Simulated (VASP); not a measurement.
# BiB (P6_3/mmc) in VASP: a series of runs

Aim: see how the results for BiB move with the level of theory and the settings. Levels: r2SCAN, PBE. Tasks: single point, relaxation of cell and atoms.

All numbers are computed with VASP 6.6.1; they aren't measurements. Logs are shortened: lines on timing, memory, paths and dates and some standing lists are left out, and cuts for length are marked.

## (1) The cell of the first run

It takes space group P6_3/mmc (No. 194, hexagonal). Conventional cell: a = 3.774 Å, b = 3.774 Å, c = 6.063 Å, α = 90.00°, β = 90.00°, γ = 120.00°. B (site symmetry -3m) has 6 Bi at 2.65 Å and 2 B at 3.03 Å within 3.5 Å. Within 3.5 Å of Bi (site symmetry -6m2) lie 6 B at 2.65 Å.

## (2) Single point, r2SCAN

Contents of POSCAR:

```
BiB
1.0
    3.7741677084      0.0000000000      0.0000000000
   -1.8870838542      3.2685251136      0.0000000000
    0.0000000000      0.0000000000      6.0627271688
B Bi
2 2
Direct
    0.0000000000      0.0000000000      0.0000000000
    0.0000000000      0.0000000000      0.5000000000
    0.3333333333      0.6666666667      0.2500000000
    0.6666666667      0.3333333333      0.7500000000
```

Contents of INCAR.step1:

```
SYSTEM = BiB
ALGO     = Normal         ! electronic algorithm
EDIFF    = 1E-4           ! SCF threshold, eV
ENCUT    = 520            ! plane-wave cutoff, eV
GGA      = PE             ! functional
ISMEAR   = -1             ! smearing method
LASPH    = .TRUE.         ! aspherical terms in the spheres
LCHARG   = .FALSE.        ! write CHGCAR
LREAL    = .FALSE.        ! projectors in reciprocal space
LWAVE    = .TRUE.         ! write WAVECAR
NBANDS   = 26             ! bands
NELM     = 100            ! most SCF steps
PREC     = Accurate       ! precision mode
SIGMA    = 0.02           ! smearing width, eV
```

Contents of INCAR.step2:

```
SYSTEM = BiB
ALGO     = Normal         ! electronic algorithm
EDIFF    = 1E-6           ! SCF threshold, eV
ENCUT    = 520            ! plane-wave cutoff, eV
ISIF     = 2              ! what is computed and relaxed
ISMEAR   = -1             ! smearing method
ISTART   = 1            
LASPH    = .TRUE.         ! aspherical terms in the spheres
LCHARG   = .TRUE.         ! write CHGCAR
LELF     = .TRUE.         ! ELF
LMIXTAU  = .TRUE.       
LREAL    = .FALSE.        ! projectors in reciprocal space
LVHAR    = .TRUE.       
LWAVE    = .FALSE.        ! write WAVECAR
METAGGA  = R2SCAN         ! meta-GGA
NBANDS   = 26             ! bands
NELM     = 100            ! most SCF steps
PREC     = Accurate       ! precision mode
SIGMA    = 0.02           ! smearing width, eV
```

Contents of KPOINTS:

```
k-points
0
G
  12 12 4
  0 0 0
```

Potentials or basis: VASP PAW PBE potentials, release 64 (B, Bi_d).

Run with:

```console
cat potpaw_PBE.64/B/POTCAR potpaw_PBE.64/Bi_d/POTCAR > POTCAR
cp INCAR.step1 INCAR
mpirun -np 1 vasp_std > vasp.out
cp INCAR.step2 INCAR
mpirun -np 1 vasp_std > vasp.out
```

OUTCAR:

```text
SYSTEM = BiB
   EDIFF = 1E-6
   ENCUT = 520
   ISIF = 2
   ISMEAR = -1
   ISTART = 1
   LASPH = .TRUE.
   LREAL = .FALSE.
   METAGGA = R2SCAN
   NELM = 100
   PREC = Accurate

 ion  position               nearest neighbor table
   1  0.000  0.000  0.000-   3 2.65   4 2.65   3 2.65   4 2.65   4 2.65   3 2.65
   2  0.000  0.000  0.500-   3 2.65   4 2.65   3 2.65   4 2.65   4 2.65   3 2.65
   3  0.333  0.667  0.250-   1 2.65   2 2.65   1 2.65   2 2.65   1 2.65   2 2.65   4 3.73   4 3.73
                             4 3.73   4 3.73   4 3.73   4 3.73
   4  0.667  0.333  0.750-   1 2.65   2 2.65   1 2.65   2 2.65   1 2.65   2 2.65   3 3.73   3 3.73
                             3 3.73   3 3.73   3 3.73   3 3.73

  LATTYP: Found a hexagonal cell.
 ALAT       =     3.7741677084
 C/A-ratio  =     1.6063746069

  Lattice vectors:

 A1 = (   3.7741677084,   0.0000000000,   0.0000000000)
 A2 = (  -1.8870838542,   3.2685251136,   0.0000000000)
 A3 = (   0.0000000000,   0.0000000000,   6.0627271688)

Analysis of symmetry for initial positions (statically):
=====================================================================
 Subroutine PRICEL returns:
 Original cell was already a primitive cell.

 Routine SETGRP: Setting up the symmetry group for a
 hexagonal supercell.

 Subroutine GETGRP returns: Found 24 space group operations
 (whereof 12 operations were pure point group operations)
 out of a pool of 24 trial point group operations.

The static configuration has the point symmetry D_3d.
 The point group associated with its full space group is D_6h.

Analysis of symmetry for dynamics (positions and initial velocities):
=====================================================================
 Subroutine PRICEL returns:
 Original cell was already a primitive cell.

 Routine SETGRP: Setting up the symmetry group for a
 hexagonal supercell.

 Subroutine GETGRP returns: Found 24 space group operations
 (whereof 12 operations were pure point group operations)
 out of a pool of 24 trial point group operations.

The dynamic configuration has the point symmetry D_3d.
 The point group associated with its full space group is D_6h.

 Subroutine INISYM returns: Found 24 space group operations
 (whereof 12 operations are pure point group operations),
 and found     1 'primitive' translations

----------------------------------------------------------------------------------------

                                     Primitive cell

  volume of cell :      74.7896

  direct lattice vectors                    reciprocal lattice vectors
     3.774167708  0.000000000  0.000000000     0.264959079  0.152974196  0.000000000
    -1.887083854  3.268525114  0.000000000     0.000000000  0.305948391  0.000000000
     0.000000000  0.000000000  6.062727169     0.000000000  0.000000000  0.164942273

  length of vectors
     3.774167708  3.774167708  6.062727169     0.305948391  0.305948391  0.164942273

  position of ions in fractional coordinates (direct lattice)
     0.000000000  0.000000000  0.000000000
     0.000000000  0.000000000  0.500000000
     0.333333333  0.666666667  0.250000000
     0.666666667  0.333333333  0.750000000

  ion indices of the primitive-cell ions
   primitive index   ion index
                 1           1
                 2           2
                 3           3
                 4           4

----------------------------------------------------------------------------------------

 KPOINTS: k-points

Automatic generation of k-mesh.
 Grid dimensions read from file:
 generate k-points for:   12   12    4

 Generating k-lattice:

  Cartesian coordinates                     Fractional coordinates (reciprocal lattice)
     0.022079923  0.012747850  0.000000000     0.083333333  0.000000000  0.000000000
     0.000000000  0.025495699  0.000000000     0.000000000  0.083333333  0.000000000
     0.000000000  0.000000000  0.041235568     0.000000000  0.000000000  0.250000000

  Length of vectors
     0.025495699  0.025495699  0.041235568

  Shift w.r.t. Gamma in fractional coordinates (k-lattice)
     0.000000000  0.000000000  0.000000000

 Subroutine IBZKPT returns following result:
 ===========================================

 Found     57 irreducible k-points:

 Following reciprocal coordinates:
            Coordinates               Weight
  0.000000  0.000000  0.000000      1.000000
  0.083333  0.000000  0.000000      6.000000
  0.166667  0.000000  0.000000      6.000000
  0.250000 -0.000000  0.000000      6.000000
  0.333333 -0.000000  0.000000      6.000000
  0.416667 -0.000000  0.000000      6.000000
[... 16 lines left out ...]
  0.250000 -0.000000  0.250000     12.000000
  0.333333 -0.000000  0.250000     12.000000
 [... further k-points ...]
   k-points           NKPTS =     57   k-points in BZ     NKDIM =     57   number of bands    NBANDS=     26
   number of dos      NEDOS =    301   number of ions     NIONS =      4
   total plane-waves  NPLWV =  37632
   dimension x,y,z NGX =    28 NGY =   28 NGZ =   48
   dimension x,y,z NGXF=    56 NGYF=   56 NGZF=   96
   ions per type =               2   2
   NGX,Y,Z   is equivalent  to a cutoff of  12.33, 12.33, 13.16 a.u.
   NGXF,Y,Z  is equivalent  to a cutoff of  24.67, 24.67, 26.32 a.u.
 SYSTEM =  BiB
   PREC   = accura    normal or accurate (medium, high low for compatibility)
   ISTART =      1    job   : 0-new  1-cont  2-samecut
   ICHARG =      0    charge: 1-file 2-atom 10-const
   ISPIN  =      1    spin polarized calculation?
   LNONCOLLINEAR =      F non collinear calculations
   LSORBIT =      F    spin-orbit coupling
   LASPH  =      T    aspherical Exc in radial PAW
   ENCUT  =  520.0 eV  38.22 Ry    6.18 a.u.   7.02  7.02 11.27*2*pi/ulx,y,z
   NELM   =    100;   NELMIN=  2; NELMDL=  0     # of ELM steps
   EDIFF  = 0.1E-05   stopping-criterion for ELM
   LREAL  =      F    real-space projection
   EDIFFG = 0.1E-04   stopping-criterion for IOM
   NSW    =      0    number of steps for IOM
   IBRION =     -1    ionic relax: 0-MD 1-quasi-New 2-CG
   NFREE  =      0    steps in history (QN), initial steepest desc. (CG)
   ISIF   =      2    stress and relaxation
   ISYM   =      2    0-nonsym 1-usesym 2-fastsym
   POTIM  = 0.5000    time-step for ionic-motion
   TEBEG  =    0.0;   TEEND  =   0.0 temperature during run
   PSTRESS=    0.0 pullay stress
   NELECT =      36.0000    total number of electrons
   NUPDOWN=      -1.0000    fix difference up-down
   EMIN   =  10.00;   EMAX   =-10.00  energy-range for DOS
   EFERMI =   0.00;   METHOD = LEGACY
   ISMEAR =    -1;   SIGMA  =   0.02  broadening in eV -4-tet -1-fermi 0-gaus
   EFERMI_NEDOS =   21; number of points for ismear=-14 and -15
   IALGO  =     38    algorithm
   IMIX   =      4    mixing-type and parameters
     AMIX     =   0.40;   BMIX     =  1.00
     AMIX_MAG =   1.60;   BMIX_MAG =  1.00
  volume/ion in A,a.u.               =      18.70       126.18
  Fermi-wavevector in a.u.,A,eV,Ry     =   1.283006  2.424530 22.396606  1.646104
  Thomas-Fermi vector in A             =   2.415284
   LORBIT       =      0    0 simple, 1 ext, 2 COOP (PROOUT), +10 PAW based schemes
   METAGGA = R2SCAN    functional components
   LHFCALC =     F    Hartree Fock is set to
   AEXX    =    0.0000 exact exchange contribution
   IVDW    =     0    specifies the selected vdW correction
   LEPSILON=     F    determine dielectric tensor
   LRPA    =     F    only Hartree local field effects (RPA)
 non-spin polarized calculation
  energy-cutoff  :      520.00
  volume of cell :       74.79
 maximum number of plane-waves:      2040
 NGX is ok and might be reduce to    28

 number of electron      36.0000007 magnetization

 Free energy of the ion-electron system (eV)
  ---------------------------------------------------
  ext. energy  EPLUGINS =         0.00000000
  ---------------------------------------------------
  free energy    TOTEN  =      -126.39951335 eV

  energy without entropy =     -126.39702808  energy(sigma->0) =     -126.39827071

 E-fermi :   8.1044     XC(G=0): -11.5880

 val. band max:        8.0909555333   @ k =   0.4167  -0.0000   0.2500
 cond. band min:       8.1130718629   @ k =   0.3333  -0.0000   0.5000
 fundamental gap:      0.0221163296
 Fermi energy:         8.1043886222

 k-point     1 :       0.0000    0.0000    0.0000
  band No.  band energies     occupation
      1     -15.6741      2.00000
      2     -15.6741      2.00000
      3     -15.6595      2.00000
      4     -15.6595      2.00000
      5     -15.6544      2.00000
      6     -15.6504      2.00000
[... 18 lines left out ...]
     25      13.9796      0.00000
     26      15.1587      0.00000

 k-point     2 :       0.0833    0.0000    0.0000
  band No.  band energies     occupation
      1     -15.6775      2.00000
      2     -15.6686      2.00000
      3     -15.6608      2.00000
      4     -15.6545      2.00000
      5     -15.6497      2.00000
      6     -15.6465      2.00000
[... 18 lines left out ...]
     25      13.8373      0.00000
     26      14.6158      0.00000

 k-point     3 :       0.1667    0.0000    0.0000
  band No.  band energies     occupation
      1     -15.6857      2.00000
      2     -15.6625      2.00000
      3     -15.6566      2.00000
      4     -15.6538      2.00000
      5     -15.6534      2.00000
      6     -15.6414      2.00000
[... 18 lines left out ...]
     25      13.8424      0.00000
     26      14.3781      0.00000

 k-point     4 :       0.2500   -0.0000    0.0000
  band No.  band energies     occupation
      1     -15.6960      2.00000
      2     -15.6710      2.00000
      3     -15.6650      2.00000
      4     -15.6632      2.00000
      5     -15.6326      2.00000
      6     -15.6308      2.00000
[... 18 lines left out ...]
     25      14.4478      0.00000
     26      15.3826      0.00000

 k-point     5 :       0.3333   -0.0000    0.0000
  band No.  band energies     occupation
      1     -15.7058      2.00000
      2     -15.6859      2.00000
      3     -15.6717      2.00000
      4     -15.6681      2.00000
      5     -15.6198      2.00000
      6     -15.6196      2.00000
[... 18 lines left out ...]
     25      15.4220      0.00000
     26      16.3842      0.00000

 k-point     6 :       0.4167   -0.0000    0.0000
  band No.  band energies     occupation
      1     -15.7128      2.00000
      2     -15.6971      2.00000
      3     -15.6776      2.00000
      4     -15.6707      2.00000
      5     -15.6263      2.00000
      6     -15.6115      2.00000
[... 427 lines left out ...]
 k-point    21 :       0.0833    0.0000    0.2500
  band No.  band energies     occupation
      1     -15.6807      2.00000
      2     -15.6746      2.00000
      3     -15.6676      2.00000
      4     -15.6613      2.00000
      5     -15.6539      2.00000
      6     -15.6477      2.00000
[... 18 lines left out ...]
     25      13.5574      0.00000
     26      14.8199      0.00000

 k-point    22 :       0.1667    0.0000    0.2500
  band No.  band energies     occupation
      1     -15.6861      2.00000
      2     -15.6698      2.00000
      3     -15.6638      2.00000
      4     -15.6591      2.00000
      5     -15.6473      2.00000
      6     -15.6413      2.00000
[... 18 lines left out ...]
     25      14.3187      0.00000
     26      14.5249      0.00000

 k-point    23 :       0.2500   -0.0000    0.2500
  band No.  band energies     occupation
      1     -15.6944      2.00000
      2     -15.6729      2.00000
      3     -15.6705      2.00000
      4     -15.6577      2.00000
      5     -15.6382      2.00000
      6     -15.6279      2.00000
[... 18 lines left out ...]
     25      14.2284      0.00000
     26      15.3117      0.00000

 k-point    24 :       0.3333   -0.0000    0.2500
  band No.  band energies     occupation
      1     -15.7023      2.00000
      2     -15.6852      2.00000
      3     -15.6747      2.00000
      4     -15.6601      2.00000
      5     -15.6436      2.00000
      6     -15.6097      2.00000
[... 18 lines left out ...]
     25      15.0475      0.00000
     26      16.0641      0.00000

 [... further k-points ...]
[... 5 lines left out ...]
  --------------------------------------------------------------------------------------
  -------------------------------------------------------------------------------------
  Total        0.0430302      0.0430302      0.0374937     -0.0000000      0.0000000     -0.0000000
  in kB        0.9218142      0.9218142      0.8032077     -0.0000000      0.0000000     -0.0000000
  external PRESSURE =       0.8822787 kB  Pullay stress =       0.0000000 kB

 VOLUME and BASIS-vectors are now :
 -----------------------------------------------------------------------------
  energy-cutoff  :      520.00
  volume of cell :       74.79
      direct lattice vectors                 reciprocal lattice vectors
     3.774167708  0.000000000  0.000000000     0.264959079  0.152974196  0.000000000
    -1.887083854  3.268525114  0.000000000     0.000000000  0.305948391  0.000000000
     0.000000000  0.000000000  6.062727169     0.000000000  0.000000000  0.164942273

 POSITION                                       TOTAL-FORCE (eV/Angst)
 -----------------------------------------------------------------------------------
      0.00000      0.00000      0.00000        -0.000000      0.000000      0.000000
      0.00000      0.00000      3.03136        -0.000000      0.000000      0.000000
     -0.00000      2.17902      1.51568        -0.000000      0.000000      0.000000
      1.88708      1.08951      4.54705         0.000000     -0.000000      0.000000
 -----------------------------------------------------------------------------------
    total drift:                                0.000000     -0.000000      0.000000

  FREE ENERGIE OF THE ION-ELECTRON SYSTEM (eV)
  ---------------------------------------------------
  free  energy   TOTEN  =      -126.3995133509 eV

  energy  without entropy=     -126.3970280770  energy(sigma->0) =     -126.39827071
```

It took 5.8 min on 1 thread of Intel Xeon 6975P-C (Granite Rapids), shared host; peak memory 0.25 GiB.

What came out:

```yaml
Free_energy: -126.3995 eV
Pressure: 0.1 GPa
Band_gap_on_the_k_mesh: zero (bands 18 and 19 overlap by 4.83 eV)
```

Caveat: the PAW data sets were made with another functional, which shifts forces and pressure a little; spin-orbit coupling is left out, which moves the levels of the heavy elements.

## (3) Relaxation of cell and atoms, PBE

This run uses another cell than the first one, of 15.10 Å³/atom.

Contents of INCAR:

```
SYSTEM = BiB
ALGO = Normal ; EDIFF = 1E-7
EDIFFG = -0.005 ; ENCUT = 600
GGA = PE ; IBRION = 2
ISIF = 3 ; ISMEAR = -1
LASPH = .TRUE. ; LCHARG = .FALSE.
LREAL = .FALSE. ; LWAVE = .FALSE.
NELM = 80 ; NSW = 80
PREC = Accurate ; SIGMA = 0.02
```

KPOINTS is that of step 2.

Contents of POSCAR:

```
BiB
1.0
    3.4974683400      0.0000000000      0.0000000000
   -1.7487341700      3.0288964314      0.0000000000
    0.0000000000      0.0000000000      5.7008733942
B Bi
2 2
Direct
    0.0000000000      0.0000000000      0.0000000000
    0.0000000000      0.0000000000      0.5000000000
    0.3333333333      0.6666666667      0.2500000000
    0.6666666667      0.3333333333      0.7500000000
```

Potentials or basis: VASP PAW PBE potentials, release 64 (B, Bi_d).

Run with:

```console
cat potpaw_PBE.64/B/POTCAR potpaw_PBE.64/Bi_d/POTCAR > POTCAR
mpirun -np 1 vasp_std > vasp.out
```

It took 11 min on 1 thread of Intel Xeon 6975P-C (Granite Rapids), shared host; peak memory 0.24 GiB.

It converged, with:

```yaml
Free_energy: -16.1445 eV
Relaxed_volume: 18.90 Å³/atom
Relaxed_cell: a = 3.793 Å, b = 3.793 Å, c = 6.065 Å, α = 90.00°, β = 90.00°, γ = 120.00°
Space_group_after_relaxing_to_0.1_Å: P6_3/mmc (No. 194)
Energy_gained_by_relaxing: 266.1 meV/atom
Ionic_steps: 10
Pressure_after_relaxing: 0.0 GPa
Band_gap_on_the_k_mesh: zero (bands 18 and 19 overlap by 4.53 eV)
```

Step by step:
```csv
step,energy change (eV),largest force (eV/Å),pressure (GPa),volume (Å³)
1,0.0000,0.0000,28.01,60.39
2,-0.7326,0.0000,-7.98,86.52
3,-1.0538,0.0000,0.24,75.10
4,-1.0538,0.0000,-0.09,75.42
5,-1.0585,0.0000,-0.11,75.52
6,-1.0636,0.0000,-0.14,75.78
7,-1.0644,0.0000,-0.12,75.69
8,-1.0645,0.0000,-0.13,75.72
9,-1.0646,0.0000,0.10,75.49
10,-1.0646,0.0000,0.00,75.59
```

Final structure:
```
CELL_PARAMETERS angstrom
3.79344 0.00000 0.00000
-1.89672 3.28521 0.00000
0.00000 0.00000 6.06543
ATOMIC_POSITIONS crystal
B 0.00000 0.00000 0.00000
B 0.00000 0.00000 0.50000
Bi 0.33333 0.66667 0.25000
Bi 0.66667 0.33333 0.75000
```

Levels at points of the mesh, in eV from the Fermi level:
| k point | band 15 | band 16 | band 17 | band 18 | band 19 | band 20 | band 21 | band 22 |
| --- | --- | --- | --- | --- | --- | --- | --- | --- |
| (0.00, 0.00, 0.00) | -0.65 | -0.65 | 0.71 | 1.37 | 1.37 | 1.42 | 1.42 | 1.57 |
| (0.50, 0.00, 0.00) | -5.23 | -4.37 | -3.08 | 0.86 | 0.92 | 1.58 | 1.90 | 2.08 |
| (0.00, 0.00, 0.50) | -0.08 | -0.08 | -0.08 | -0.08 | 0.83 | 0.83 | 3.52 | 3.52 |
| (0.50, 0.00, 0.50) | -1.94 | -1.94 | -1.77 | -1.77 | -1.05 | -1.05 | 3.09 | 3.09 |

Caveat: the volume moved by over 15 % at a fixed basis, so the end points are rough; spin-orbit coupling is left out, which moves the levels of the heavy elements.

The gap in the log of VASP goes by the Fermi energy; the results here count the filled bands.